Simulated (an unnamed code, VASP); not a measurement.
## Two plane-wave programs on SiBr5

```xyz
6
Lattice="5.2588 0.0000 0.0000 -2.6294 4.5542 0.0000 0.0000 0.0000 7.3233" Properties=species:S:1:pos:R:3 pbc="T T T"
Si    0.0000    0.0000    3.6616
Br   -1.7748    3.0740    0.0000
Br    3.5495    0.0000    0.0000
Br    0.8546    1.4803    0.0000
Br    2.6294    1.5181    3.6616
Br    0.0000    3.0362    3.6616
```

Change from the starting cell: species swapped into the CaMg5 type (P-62m, No. 189).

Alike in both runs: functional PBE; k mesh 12 × 12 × 6; occupations gaussian, width 0.1 eV; no spin polarisation.

The unnamed code relaxed the structure, and its values are those at the end. VASP's run is a single point on that final structure, the one shown.

```csv
,VASP,unnamed code
version,VASP 6.6.1,unnamed code
potentials or method,"VASP PAW PBE potentials, release 64 (Si, Br)","scalar-relativistic, plane waves, PAW"
plane-wave cutoff (eV),520,420
valence electrons in the cell,39,39
```

|  | VASP | unnamed code | unnamed code less VASP |
| --- | --- | --- | --- |
| gap on the k mesh at the Fermi level (eV) | none | none | - |
| pressure (GPa) | 0.0 | 0.0 | -0.01 |

A gap of «none» marks a metal or a gap that the smearing closes.

How long it took:

- unnamed code: 5.3 min of wall time on 1 thread of an Intel Xeon at 2.5 GHz (Skylake/Cascade Lake), started by `dft run input.yaml --threads 1 --pin off --max-ram 2560MiB --backend cpu --events-out ev --progress --plain --runs-dir out`.

Each time is that of a single run on a host shared with other jobs, which can slow it. The unnamed code's time covers its whole relaxation, of 5 steps. The unnamed code was a development build. These times show the scale of the cost.
